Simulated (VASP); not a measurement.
# Cr (Im-3m) in VASP: a series of runs, part 2 of 2

VASP 6.6.1.

## Step 3: Relaxation of cell and atoms, PBE+D3(BJ)

The input, INCAR:

```
SYSTEM = Cr
  PREC = Accurate
  ENCUT = 600
  EDIFF = 1E-6
  ISMEAR = 0
  SIGMA = 0.1
  LREAL = .FALSE.
  LASPH = .TRUE.
  NELM = 100
  ALGO = Fast
  ISIF = 3
  LWAVE = .FALSE.
  LCHARG = .FALSE.
  GGA = PE
  IVDW = 12
  IBRION = 2
  NSW = 100
  EDIFFG = -0.005
```

The input, KPOINTS:

```
regular mesh
0
G
  20 20 20
  0 0 0
```

The input, POSCAR:

```
Cr
1.0
   -1.4114709093      1.4114709093      1.4114709093
    1.4114709093     -1.4114709093      1.4114709093
    1.4114709093      1.4114709093     -1.4114709093
Cr
1
Direct
    0.0000000000      0.0000000000      0.0000000000
```

Potentials or basis: VASP PAW PBE potentials, release 64 (Cr_pv).

Launch:

```
cat potpaw_PBE.64/Cr_pv/POTCAR > POTCAR
mpirun -np 1 vasp_std > vasp.out
```

OUTCAR:

```text
SYSTEM = Cr
   PREC = Accurate
   ENCUT = 600
   EDIFF = 1E-6
   ISMEAR = 0
   LREAL = .FALSE.
   LASPH = .TRUE.
   NELM = 100
   ISIF = 3
   GGA = PE
   IVDW = 12
   IBRION = 2
   NSW = 100
   EDIFFG = -0.005
 IVDW          = 12

 ion  position               nearest neighbor table
   1  0.000  0.000  0.000-

  LATTYP: Found a body centered cubic cell.
 ALAT       =     2.8229418186

  Lattice vectors:

 A1 = (  -1.4114709093,   1.4114709093,   1.4114709093)
 A2 = (   1.4114709093,  -1.4114709093,   1.4114709093)
 A3 = (   1.4114709093,   1.4114709093,  -1.4114709093)

Analysis of symmetry for initial positions (statically):
=====================================================================
 Subroutine PRICEL returns:
 Original cell was already a primitive cell.

[... 328 lines left out ...]
  ---------------------------------------------------
  ext. energy  EPLUGINS =         0.00000000
  ---------------------------------------------------
  free energy    TOTEN  =        -9.51114583 eV

  energy without entropy =       -9.50784885  energy(sigma->0) =       -9.50949734

 E-fermi :  11.4250     XC(G=0): -13.8482

 val. band max:       11.4203989452   @ k =  -0.1500   0.2000   0.1000
 cond. band min:      11.4417914760   @ k =   0.1500   0.0500   0.0000
 fundamental gap:      0.0213925308
 Fermi energy:        11.4249623932

 k-point     1 :       0.0000    0.0000    0.0000
  band No.  band energies     occupation
      1     -31.2787      2.00000
      2     -31.2787      2.00000
      3     -31.2787      2.00000
      4       3.4425      2.00000
      5      10.4554      2.00000
      6      10.4554      2.00000
      7      10.4554      2.00000
      8      12.5899      0.00000
      9      12.5899      0.00000
     10      18.5311      0.00000
[... 287 lines left out ...]
 k-point    24 :       0.2500    0.1000    0.0000
  band No.  band energies     occupation
      1     -31.9583      2.00000
      2     -31.4969      2.00000
      3     -31.3172      2.00000
      4       6.6676      2.00000
      5       9.3613      2.00000
      6       9.9230      2.00000
      7      12.1991      0.00000
      8      12.8850      0.00000
      9      13.2400      0.00000
     10      18.5299      0.00000

 [... further k-points ...]

------------------------ aborting loop because EDIFF is reached ----------------------------------------

 Edisp (eV)   -0.51076

 E8    (eV) :    -0.2273
[... 24 lines left out ...]
  FREE ENERGIE OF THE ION-ELECTRON SYSTEM (eV)
  ---------------------------------------------------
  free  energy   TOTEN  =       -10.0219040565 eV

  energy  without entropy=      -10.0186070800  energy(sigma->0) =      -10.02025557

 reached required accuracy - stopping structural energy minimisation
```

Run time: 57 s. Hardware: 1 thread of Intel Xeon Platinum 8375C at 2.90GHz (Ice Lake), shared host; peak memory 0.17 GiB.

Results:

```
Free energy                            : -10.0219 eV
Relaxed volume                         : 11.21 Å³/atom
Relaxed cell                           : a = 2.442 Å, b = 2.442 Å, c = 2.442 Å, α = 109.47°, β = 109.47°, γ = 109.47°
Space group after relaxing (to 0.05 Å) : Im-3m (No. 229)
Energy gained by relaxing              : 0.1 meV/atom
Ionic steps                            : 5
Pressure after relaxing                : -0.1 GPa
Band gap on the k mesh                 : zero (band 6 reaches 13.95 eV, above the bottom of band 7 at 10.46 eV)
Dispersion energy per atom             : -0.511 eV
```

The path:
| step | energy change (eV) | largest force (eV/Å) | pressure (GPa) | volume (Å³) |
| --- | --- | --- | --- | --- |
| 1 | 0.0000 | 0.0000 | -0.83 | 11.25 |
| 2 | 0.0002 | 0.0000 | 1.27 | 11.15 |
| 3 | -0.0001 | 0.0000 | -0.14 | 11.21 |
| 4 | -0.0001 | 0.0000 | 0.23 | 11.21 |
| 5 | -0.0001 | 0.0000 | -0.07 | 11.21 |

Final structure:
```yaml
crystal:
  lattice:
    - [-1.40990, 1.40990, 1.40990]
    - [1.40990, -1.40990, 1.40990]
    - [1.40990, 1.40990, -1.40990]
  atoms:
    - { symbol: Cr, position: [0.00000, 0.00000, 0.00000] }
```

Levels at points of the mesh, in eV from the Fermi level:
```csv
k point,band 2,band 3,band 4,band 5,band 6,band 7,band 8,band 9,band 10
"(0.00, 0.00, 0.00)",-42.70,-42.70,-7.98,-0.97,-0.97,-0.97,1.16,1.16,7.11
"(0.50, 0.00, 0.00)",-43.02,-42.71,-4.60,-2.58,1.17,1.18,1.52,2.94,7.10
"(0.50, 0.50, 0.50)",-43.39,-43.39,-4.52,-4.52,2.53,2.53,2.53,7.10,10.87
```

Caveat: the run has no spin polarisation; pairwise dispersion overbinds metals, which lowers pressure and volume. Spin polarisation is off, so any magnetic state and its effect on volume and gap are missing.

## Step 4: Single point, PBE+D3(BJ)

The input, INCAR:

```
PREC = Accurate
ENCUT = 500
EDIFF = 1E-6
ISMEAR = 0
SIGMA = 0.1
LREAL = False
LASPH = True
NELM = 120
ALGO = Normal
ISIF = 2
LWAVE = False
LCHARG = True
GGA = PE
IVDW = 12
LELF = True
LVHAR = True
NBANDS = 12
GGA_COMPAT = False
```

The input, KPOINTS:

```
regular mesh
0
Gamma
  10 10 10
```

POSCAR is that of step 3.

Launch:

```
cat potpaw_PBE.64/Cr_pv/POTCAR > POTCAR
mpirun -np 1 vasp_std > vasp.out
```

Wall time 10 s (1 thread of Intel Xeon Platinum 8259CL at 2.50GHz (Skylake/Cascade Lake), shared host); peak memory 0.12 GiB.

Results (log left out):

* Free energy: -10.0111 eV
* Pressure: -0.5 GPa
* Band gap on the k mesh: zero (band 6 reaches 13.87 eV, above the bottom of band 7 at 10.39 eV)
* Dispersion energy per atom: -0.509 eV

Levels at points of the mesh, in eV from the Fermi level:
| k point | band 2 | band 3 | band 4 | band 5 | band 6 | band 7 | band 8 | band 9 | band 10 | band 11 |
| --- | --- | --- | --- | --- | --- | --- | --- | --- | --- | --- |
| (0.00, 0.00, 0.00) | -42.75 | -42.75 | -7.99 | -1.00 | -1.00 | -1.00 | 1.12 | 1.12 | 7.05 | 22.47 |
| (0.50, 0.00, 0.00) | -43.06 | -42.76 | -4.62 | -2.61 | 1.13 | 1.14 | 1.48 | 2.88 | 7.05 | 10.19 |
| (0.50, 0.50, 0.50) | -43.43 | -43.43 | -4.53 | -4.53 | 2.47 | 2.47 | 2.47 | 7.05 | 10.81 | 10.81 |

Caveat: the run has no spin polarisation; pairwise dispersion overbinds metals, which lowers pressure and volume.

## Step 5: Overview

```csv
task,cell,k mesh,cutoff (eV),gap on the mesh (eV),pressure (GPa)
single point,as given,20 × 20 × 20,520,none,-0.5
relaxation of cell and atoms,relaxed,20 × 20 × 20,600,none,-0.1
single point,as given,10 × 10 × 10,500,none,-0.5
```

Alike in all rows: level PBE+D3(BJ); potentials or basis VASP PAW PBE potentials, release 64 (Cr_pv); no spin polarisation; smearing gaussian 0.1 eV.

Caveats: the run has no spin polarisation; pairwise dispersion overbinds metals, which lowers pressure and volume.

Absolute energies hang on the potentials; compare differences alone.
